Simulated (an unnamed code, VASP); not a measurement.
# One calculation of ReAu2, two programs

POSCAR

```
ReAu2
1.0
    3.2170500000      0.0000000000      0.0000000000
   -1.6085250000      2.7860530000      0.0000000000
    0.0000000000      0.0000000000      5.2436810000
Au Re
2 1
Direct
    0.3333300000      0.6666700000      0.2610000000
    0.6666700000      0.3333300000      0.7960000000
    0.0000000000      0.0000000000      0.0280000000
```

Contents of INCAR.step1:

```
SYSTEM = ReAu2
ALGO = Normal ; EDIFF = 1E-4
ENCUT = 520 ; GGA = PE
ISMEAR = -1 ; LASPH = .True.
LCHARG = .False. ; LREAL = .False.
LWAVE = .True. ; NBANDS = 22
NELM = 60 ; PREC = Accurate
SIGMA = 0.1
```

INCAR.step2

```
SYSTEM = ReAu2
ALGO = Normal ; EDIFF = 1E-6
ENCUT = 520 ; ISIF = 2
ISMEAR = -1 ; ISTART = 1
LASPH = .True. ; LCHARG = .False.
LMIXTAU = .True. ; LREAL = .False.
LWAVE = .False. ; METAGGA = R2SCAN
NBANDS = 22 ; NELM = 60
PREC = Accurate ; SIGMA = 0.1
```

File KPOINTS:

```
k-points
0
Gamma
  8 8 5
  0 0 0
```

Input for the unnamed code:

```yaml
crystal:
  lattice:
    - [3.21705, 0.0, 0.0]
    - [-1.608525, 2.786053, 0.0]
    - [0.0, 0.0, 5.243681]
  atoms:
    - { symbol: Au, position: [0.33333, 0.66667, 0.261] }
    - { symbol: Au, position: [0.66667, 0.33333, 0.796] }
    - { symbol: Re, position: [0.0, 0.0, 0.028] }
  symmetry: { tolerance: 0.0003 }
kpoints:
  mp_grid: { grid: [8, 8, 5], shift: [0, 0, 0] }
magnetization:
  spin_polarized: false
scf:
  occupations: { method: fermi_dirac }
hamiltonian:
  pseudopotentials: { kind: paw }
  xc: r2scan
basis:
  ecutwfc: 500
output:
  forces: true
  stress: true
  eigenvalues: true
  write_density: true
  write_potential: true
  elf: true
  volumetric_format: npy
```

Alike in both runs: task single point; functional r2SCAN; k mesh 8 × 8 × 5; no spin polarisation.

```csv
,VASP,unnamed code
version,VASP 6.6.1,unnamed code
potentials or method,"VASP PAW PBE potentials, release 64 (Au, Re)",PAW plane waves
plane-wave cutoff (eV),520,500
occupations,"fermi-dirac, width 0.1 eV",fermi-dirac
valence electrons in the cell,29,53
```

VASP gave:

- gap on the k mesh at the Fermi level (eV): none
- rms of the force components (eV/Å): 6.927

What did the unnamed code give for the same quantities?

gap on the k mesh at the Fermi level (eV): none; rms of the force components (eV/Å): 7.024.

VASP's potentials were made for PBE, not for r2SCAN. Atom by atom the forces differ by 0.097 eV/Å (rms over components). A gap of «none» marks a metal or a gap that the smearing closes. VASP's potentials hold 29 valence electrons a cell and the unnamed code's 53, so a difference there can come from the potentials and not from the codes. The unnamed code's warnings: near symmetry operation missed by atoms, structure snapped to symmetry.

Neither program's run includes spin-orbit coupling.

Run times:

- unnamed code: 11 s of wall time on 1 thread of an Intel Xeon Platinum 8488C (Sapphire Rapids), started by `dft run input.yaml --threads 1 --pin off --max-ram 2560MiB --backend cpu --events-out ev --progress --plain --runs-dir out`.

Each time is that of a single run on a shared host, so it is rough. A run may also have computed things that aren't shown. The unnamed code was a development build.
